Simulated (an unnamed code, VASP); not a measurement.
BaTiO3 in VASP and in the unnamed code

Contents of INCAR:

```
  ALGO = Normal
  EDIFF = 1E-6
  ENCUT = 1340
  GGA = PE
  GGA_COMPAT = False
  ISIF = 2
  ISMEAR = 0
  LASPH = True
  LCHARG = True
  LDAU = True
  LDAUJ = 0 0 0
  LDAUL = -1 2 -1
  LDAUPRINT = 1
  LDAUTYPE = 2
  LDAUU = 0 4 0
  LELF = True
  LMAXMIX = 4
  LREAL = False
  LVHAR = True
  LWAVE = False
  NBANDS = 28
  NELM = 200
  PREC = Accurate
  SIGMA = 0.05
```

Contents of KPOINTS:

```
k-points
0
Gamma
  6 6 6
```

The input POSCAR:

```
BaTiO3
1.0
    3.8078084423      0.0000000000      0.0000000000
    0.0000000000      2.7296174090      2.7416225185
    0.0000000000     -2.7296174090      2.7416225185
Ba Ti O
1 1 3
Direct
    0.0000000000      0.0080771898      0.0080771898
    0.5000000000      0.5197092923      0.5197092923
    0.0000000000      0.4916268263      0.4916268263
    0.5000000000      0.4938075436      0.9829991481
    0.5000000000      0.9829991481      0.4938075436
```

Input for the unnamed code:

```yaml
crystal:
  lattice:
    - [3.8078083599, 0.0, 0.0]
    - [0.0, 2.7296174453, 2.7416225925]
    - [0.0, -2.7296174453, 2.7416225925]
  atoms:
    - { symbol: Ba, position: [0.0, 0.0080772002, 0.0080772002] }
    - { symbol: Ti, position: [0.5, 0.5197092998, 0.5197092998] }
    - { symbol: O, position: [0.0, 0.4916268155, 0.4916268155] }
    - { symbol: O, position: [0.5, 0.4938075461, 0.9829991384] }
    - { symbol: O, position: [0.5, 0.9829991384, 0.4938075461] }
basis:
  ecutwfc: 420
kpoints:
  mp_grid: { grid: [6, 6, 6] }
hamiltonian:
  xc: pbe
  hubbard: { sites: [{ species: Ti, l: d, u_eff: 4.0 }] }
scf:
  occupations: { method: gaussian, width: 0.05 }
output:
  forces: true
  stress: true
  eigenvalues: true
```

Change from the starting cell: strain -0.050 along x and y, -0.050 along z, atoms carried along.

Alike in both runs: task single point; functional PBE; k mesh 6 × 6 × 6; occupations gaussian, width 0.05 eV; no spin polarisation; Hubbard terms Ti d U = 4.0 eV.

|  | VASP | unnamed code |
| --- | --- | --- |
| version | VASP 6.6.1 | unnamed code |
| potentials or method | VASP PAW PBE potentials, release 64 (Ba_sv, Ti_sv, O_h) | scalar-relativistic, plane waves, PAW |
| plane-wave cutoff (eV) | 1340 | 420 |
| valence electrons in the cell | 40 | 40 |

VASP gave:

| Property | Result |
| --- | --- |
| gap on the k mesh at the Fermi level (eV) | 2.89 |
| least direct gap on the mesh (eV) | 3.17 |
| pressure (GPa) | 39.5 |
| traceless stress, the component that is largest in VASP (GPa) | -1.07 |
| rms of the force components (eV/Å) | 0.928 |

Question: Which values does the unnamed code return?

Answer: gap on the k mesh at the Fermi level (eV): 2.94; least direct gap on the mesh (eV): 3.18; pressure (GPa): 33.8; traceless stress, the component that is largest in VASP (GPa): -0.91; rms of the force components (eV/Å): 0.673.

The programs project onto different local orbitals, so the same U acts differently, and such runs can settle in different states. Atom by atom the forces differ by 0.256 eV/Å (rms over components). The pressures are high and differ by over a tenth, so treat them with care.

Neither program's run includes spin-orbit coupling.

Cost of the runs:

- unnamed code: 6.8 s of wall time on 2 threads of an Intel Xeon Platinum 8259CL (Skylake/Cascade Lake), started by `dft run input.yaml --threads 2 --pin off --max-ram 5120MiB --backend cpu --events-out ev --progress --plain --runs-dir out`.

Each run was timed once on a shared host, so it is rough. A run may also have computed things that aren't shown. The unnamed code was a development build. These times show the scale of the cost.
